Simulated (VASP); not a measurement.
# MoSeO in VASP: settings compared, part 2 of 2

VASP 6.6.1. Earlier steps stand in the parts before.

## (3) Single point, r2SCAN

File POSCAR:

```
MoSeO
1.0
    3.1195222532      0.0000000000      0.0000000000
   -1.5597611266      2.7015855190      0.0000000000
    0.0000000000      0.0000000000     29.7142257640
Mo O Se
1 1 1
Direct
    0.0000000000      0.0000000000      0.3116551274
    0.3333333333      0.6666666667      0.3452928917
    0.6666666667      0.3333333333      0.2517076604
```

File INCAR.step1:

```
PREC = Accurate
ENCUT = 520
ISMEAR = -1
SIGMA = 0.02
LREAL = F
LASPH = T
NELM = 60
LDIPOL = T
IDIPOL = 3
DIPOL = 0.5 0.5 0.303
NBANDS = 20
GGA = PE
ALGO = Normal
EDIFF = 1E-4
LWAVE = T
LCHARG = F
```

File INCAR.step2:

```
PREC = Accurate
ENCUT = 520
EDIFF = 1E-7
ISMEAR = -1
SIGMA = 0.02
LREAL = F
LASPH = T
NELM = 60
ALGO = Normal
ISIF = 2
LWAVE = F
LCHARG = F
LDIPOL = T
IDIPOL = 3
DIPOL = 0.5 0.5 0.303
METAGGA = R2SCAN
LMIXTAU = T
NBANDS = 20
ISTART = 1
```

File KPOINTS:

```
regular mesh
0
Gamma
  12 12 1
```

Potentials or basis: VASP PAW PBE potentials, release 64 (Mo_sv, O, Se).

The run is started by

```
$ cat potpaw_PBE.64/Mo_sv/POTCAR potpaw_PBE.64/O/POTCAR potpaw_PBE.64/Se/POTCAR > POTCAR
$ cp INCAR.step1 INCAR
$ mpirun -np 1 vasp_std > vasp.out
$ cp INCAR.step2 INCAR
$ mpirun -np 1 vasp_std > vasp.out
```

OUTCAR:

```text
PREC = Accurate
   ENCUT = 520
   EDIFF = 1E-7
   ISMEAR = -1
   LREAL = F
   LASPH = T
   NELM = 60
   ISIF = 2
   METAGGA = R2SCAN
   ISTART = 1

 ion  position               nearest neighbor table
   1  0.000  0.000  0.312-   2 2.06   2 2.06   2 2.06   3 2.53   3 2.53   3 2.53
   2  0.333  0.667  0.345-   1 2.06   1 2.06   1 2.06
   3  0.667  0.333  0.252-   1 2.53   1 2.53   1 2.53

  LATTYP: Found a hexagonal cell.
 ALAT       =     3.1195222532
 C/A-ratio  =     9.5252488529

  Lattice vectors:

 A1 = (   3.1195222532,   0.0000000000,   0.0000000000)
 A2 = (  -1.5597611266,   2.7015855190,   0.0000000000)
 A3 = (   0.0000000000,   0.0000000000,  29.7142257640)

Analysis of symmetry for initial positions (statically):
=====================================================================
 Subroutine PRICEL returns:
 Original cell was already a primitive cell.

 Routine SETGRP: Setting up the symmetry group for a
 hexagonal supercell.

 Subroutine GETGRP returns: Found  6 space group operations
 (whereof  6 operations were pure point group operations)
[... 163 lines left out ...]

 val. band max:       -2.9309217888   @ k =   0.0000   0.0000   0.0000
 cond. band min:      -2.7805350459   @ k =   0.3333   0.3333   0.0000
 fundamental gap:      0.1503867429
 Fermi energy:        -2.7811842391

 k-point     1 :       0.0000    0.0000    0.0000
  band No.  band energies     occupation
      1     -66.8674      2.00000
      2     -40.2470      2.00000
      3     -40.0326      2.00000
      4     -40.0326      2.00000
      5     -23.4362      2.00000
      6     -18.6728      2.00000
[... 426 lines left out ...]
     19       5.8105      0.00000
     20       7.7072      0.00000

------------------------ aborting loop because EDIFF is reached ----------------------------------------

 vacuum level on the upper side and lower side of the slab       (xc-potential included)         0.655        -0.662

  FORCE on cell =-STRESS in cart. coord.  units (eV):
  Direction    XX          YY          ZZ          XY          YZ          ZX
  --------------------------------------------------------------------------------------
  -------------------------------------------------------------------------------------
  Total        0.1995637      0.1995637      0.1097290      0.0000000      0.0000000      0.0000000
  in kB        1.2767943      1.2767943      0.7020380      0.0000000      0.0000000      0.0000000
  external PRESSURE =       1.0852088 kB  Pullay stress =       0.0000000 kB

 VOLUME and BASIS-vectors are now :
 -----------------------------------------------------------------------------
  energy-cutoff  :      520.00
  volume of cell :      250.42
      direct lattice vectors                 reciprocal lattice vectors
     3.119522253  0.000000000  0.000000000     0.320561906  0.185076503  0.000000000
    -1.559761127  2.701585519  0.000000000     0.000000000  0.370153006  0.000000000
     0.000000000  0.000000000 29.714225764     0.000000000  0.000000000  0.033653914

 POSITION                                       TOTAL-FORCE (eV/Angst)
 -----------------------------------------------------------------------------------
      0.00000      0.00000      9.26059        -0.000000     -0.000000     -0.017380
     -0.00000      1.80106     10.26011        -0.000000      0.000000      0.060532
      1.55976      0.90053      7.47930         0.000000      0.000000     -0.043152
 -----------------------------------------------------------------------------------
    total drift:                               -0.000000     -0.000000      0.002338

  FREE ENERGIE OF THE ION-ELECTRON SYSTEM (eV)
  ---------------------------------------------------
  free  energy   TOTEN  =       -49.2551200253 eV

  energy  without entropy=      -49.2547079759  energy(sigma->0) =      -49.25491400

 vacuum level on the upper side and lower side of the slab         2.942         1.602
```

OUTCAR.step1:

```text
PREC = Accurate
   ENCUT = 520
   ISMEAR = -1
   LREAL = F
   LASPH = T
   NELM = 60
   GGA = PE
   EDIFF = 1E-4

 ion  position               nearest neighbor table
[... 654 lines left out ...]
     -0.00000      1.80106     10.26011        -0.000000     -0.000000      0.337531
      1.55976      0.90053      7.47930         0.000000      0.000000     -0.400693
 -----------------------------------------------------------------------------------
    total drift:                               -0.000000     -0.000000      0.001002

  FREE ENERGIE OF THE ION-ELECTRON SYSTEM (eV)
  ---------------------------------------------------
  free  energy   TOTEN  =       -22.1684068918 eV

  energy  without entropy=      -22.1678948412  energy(sigma->0) =      -22.16815087

 vacuum level on the upper side and lower side of the slab         2.461         1.186
```

OSZICAR.step1:

```text
N       E                     dE             d eps       ncg     rms          rms(c)
DAV:   1     0.160423368211E+03    0.16042E+03   -0.13157E+04  1056   0.985E+02
DAV:   2    -0.101143384866E+02   -0.17054E+03   -0.16475E+03  1052   0.224E+02
DAV:   3    -0.250922886306E+02   -0.14978E+02   -0.14848E+02  1012   0.624E+01
DAV:   4    -0.253195631334E+02   -0.22727E+00   -0.22556E+00  1024   0.765E+00
DAV:   5    -0.253216791107E+02   -0.21160E-02   -0.21130E-02   976   0.733E-01    0.254E+01
DAV:   6    -0.230524056459E+02    0.22693E+01   -0.26599E+01   824   0.330E+01    0.898E+00
DAV:   7    -0.226910756966E+02    0.36133E+00   -0.14851E+01   868   0.218E+01    0.866E+00
DAV:   8    -0.222324622981E+02    0.45861E+00   -0.41998E+00   836   0.107E+01    0.143E+00
DAV:   9    -0.221722849409E+02    0.60177E-01   -0.61881E-01   988   0.381E+00    0.419E-01
DAV:  10    -0.221694082292E+02    0.28767E-02   -0.38669E-02   916   0.111E+00    0.215E-01
DAV:  11    -0.221687818831E+02    0.62635E-03   -0.45380E-03   920   0.439E-01    0.104E-01
DAV:  12    -0.221684732186E+02    0.30866E-03   -0.41948E-04   860   0.118E-01    0.426E-02
DAV:  13    -0.221684068918E+02    0.66327E-04   -0.31805E-04   932   0.107E-01
   1 F= -.22168407E+02 E0= -.22168151E+02  d E =-.512051E-03
```

It took 16 min on 1 thread of Intel Xeon 8259CL, shared host; peak memory 0.46 GiB.

Results:

```
Free energy            : -49.2551 eV
Largest force          : 0.061 eV/Å
Band gap on the k mesh : zero (band 13 reaches -2.78 eV, above the bottom of band 14 at -2.93 eV)
```

Forces on the atoms (eV/Å):
```
Mo   0.000  0.000 -0.017
O    0.000  0.000  0.061
Se   0.000  0.000 -0.043
```

Levels at points of the mesh, in eV from the Fermi level:
| k point | band 10 | band 11 | band 12 | band 13 | band 14 | band 15 | band 16 | band 17 |
| --- | --- | --- | --- | --- | --- | --- | --- | --- |
| (0.00, 0.00, 0.00) | -4.28 | -0.77 | -0.77 | -0.15 | -0.15 | 0.08 | 4.01 | 4.02 |
| (0.50, 0.00, 0.00) | -5.16 | -3.91 | -2.03 | -1.09 | 1.12 | 1.22 | 3.77 | 3.77 |

Caveat: the PAW data sets were made with another functional, which shifts forces and pressure a little.
